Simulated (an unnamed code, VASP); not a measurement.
# CaF2 in VASP and in the unnamed code

```xyz
3
Lattice="0.0000 2.7313 2.7313 2.7313 0.0000 2.7313 2.7313 2.7313 0.0000" Properties=species:S:1:pos:R:3 pbc="T T T"
Ca    0.0000    0.0000    0.0000
F     1.3656    1.4406    1.3656
F     4.0969    4.0219    4.0969
```

Alike in both runs: task single point; functional PBE; k mesh 8 × 8 × 8; occupations gaussian, width 0.05 eV; collinear spin.

|  | VASP | unnamed code |
| --- | --- | --- |
| version | VASP 6.6.1 | unnamed code |
| potentials or method | VASP PAW PBE potentials, release 64 (Ca_sv, F) | scalar-relativistic, plane waves, PAW |
| plane-wave cutoff (eV) | 600 | 420 |
| valence electrons in the cell | 24 | 24 |

VASP gave:

| Item | Value |
| --- | --- |
| gap on the k mesh at the Fermi level (eV) | 7.21 |
| pressure (GPa) | 2.8 |
| traceless stress, the component that is largest in VASP (GPa) | -1.64 |
| rms of the force components (eV/Å) | 0.262 |
| net moment per atom (μB) | 0.00 |

Q: Which values does the unnamed code return?

A: gap on the k mesh at the Fermi level (eV): 7.23; pressure (GPa): 2.6; traceless stress, the component that is largest in VASP (GPa): -1.50; rms of the force components (eV/Å): 0.257; net moment per atom (μB): 0.00.

Atom by atom the forces differ by 0.005 eV/Å (rms over components). The functional is the same, so the differences come from potentials, cutoffs and numerics. The unnamed code's warnings: seeded moment not kept.

Time and hardware:

- unnamed code: 5.7 s of wall time on 2 threads of an Intel Xeon 6975P-C (Granite Rapids), started by `dft run input.yaml --threads 2 --pin off --max-ram 5120MiB --backend cpu --events-out ev --progress --plain --runs-dir out`.

Each run was timed once on a shared host, so it is rough. A time includes anything else that the run computed. The unnamed code was a development build. These times show the scale of the cost.
